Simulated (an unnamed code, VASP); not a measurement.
**LiH3 in VASP and in the unnamed code**

Contents of INCAR:

```
PREC = Accurate ; ENCUT = 600
EDIFF = 1E-6 ; ISMEAR = 0
SIGMA = 0.1 ; LREAL = F
LASPH = T ; NELM = 80
ALGO = Normal ; ISIF = 3
LWAVE = F ; LCHARG = F
GGA = PE ; IBRION = 2
NSW = 90 ; EDIFFG = -0.04
```

KPOINTS

```
regular mesh
0
Gamma
  6 6 4
```

Contents of POSCAR:

```
LiH3
1.0
    4.6618315558      0.0000000000      0.0000000000
   -2.3309157779      4.0372645555      0.0000000000
    0.0000000000      0.0000000000      3.7489761158
Li H
2 6
Direct
    0.3333333333      0.6666666667      0.1666666667
    0.6666666667      0.3333333333      0.6666666667
    0.3333333333      0.4080665599      0.4252667734
    0.0747332266      0.6666666667      0.4252667734
    0.5919334401      0.9252667734      0.4252667734
    0.6666666667      0.0747332266      0.9252667734
    0.4080665599      0.3333333333      0.9252667734
    0.9252667734      0.5919334401      0.9252667734
```

Input for the unnamed code:

```yaml
crystal:
  lattice:
    - [4.6618315558, 0.0, 0.0]
    - [-2.3309157779, 4.0372645555, 0.0]
    - [0.0, 0.0, 3.7489761158]
  atoms:
    - { symbol: Li, position: [0.3333333333, 0.6666666667, 0.1666666667] }
    - { symbol: Li, position: [0.6666666667, 0.3333333333, 0.6666666667] }
    - { symbol: H, position: [0.3333333333, 0.4080665599, 0.4252667734] }
    - { symbol: H, position: [0.0747332266, 0.6666666667, 0.4252667734] }
    - { symbol: H, position: [0.5919334401, 0.9252667734, 0.4252667734] }
    - { symbol: H, position: [0.6666666667, 0.0747332266, 0.9252667734] }
    - { symbol: H, position: [0.4080665599, 0.3333333333, 0.9252667734] }
    - { symbol: H, position: [0.9252667734, 0.5919334401, 0.9252667734] }
basis:
  ecutwfc: 420
kpoints:
  mp_grid: { grid: [6, 6, 4] }
hamiltonian:
  xc: pbe
scf:
  occupations: { method: gaussian, width: 0.1 }
  lower_state_search: "off"
output:
  forces: true
  stress: true
  eigenvalues: true
relax:
  adjacent_minimum: "off"
  f_tol: 0.04
  max_steps: 70
  cell: { stress_tol: 0.4 }
```

Alike in both runs: task relaxation of cell and atoms; functional PBE; k mesh 6 × 6 × 4; occupations gaussian, width 0.1 eV; no spin polarisation.

|  | VASP | unnamed code |
| --- | --- | --- |
| version | VASP 6.6.1 | unnamed code |
| potentials or method | VASP PAW PBE potentials, release 64 (Li_sv, H), cutoff 600 eV | scalar-relativistic, plane waves, PAW |
| valence electrons in the cell | 12 | 12 |

|  | VASP | unnamed code | unnamed code less VASP |
| --- | --- | --- | --- |
| gap on the k mesh at the Fermi level, each at its own relaxed structure (eV) | none | none | - |
| relaxed volume (Å³/atom) | 7.32 | 9.28 | +1.963 |
| relaxed cell length with the largest relative difference (Å) | 5.306 | 5.787 | +0.4811 |

A gap of «none» marks a metal or a gap that the smearing closes. One of these differences is far larger than is usual between the two programs; its cause wasn't traced.

The k mesh is coarse, so the values compare programs but aren't converged. Noted on VASP's run: the cutoff is short for stress, so the pressure is rough; the volume moved by over 15 %.

Run times:

- unnamed code: 26 s of wall time on 1 thread of an Intel Xeon 6975P-C (Granite Rapids), started by `dft run input.yaml --threads 1 --pin off --max-ram 2560MiB --backend cpu --events-out ev --progress --plain --runs-dir out`.

Each run was timed once on a shared host, so it is rough. The unnamed code's time covers its whole relaxation, of 19 steps. The unnamed code was a development build.
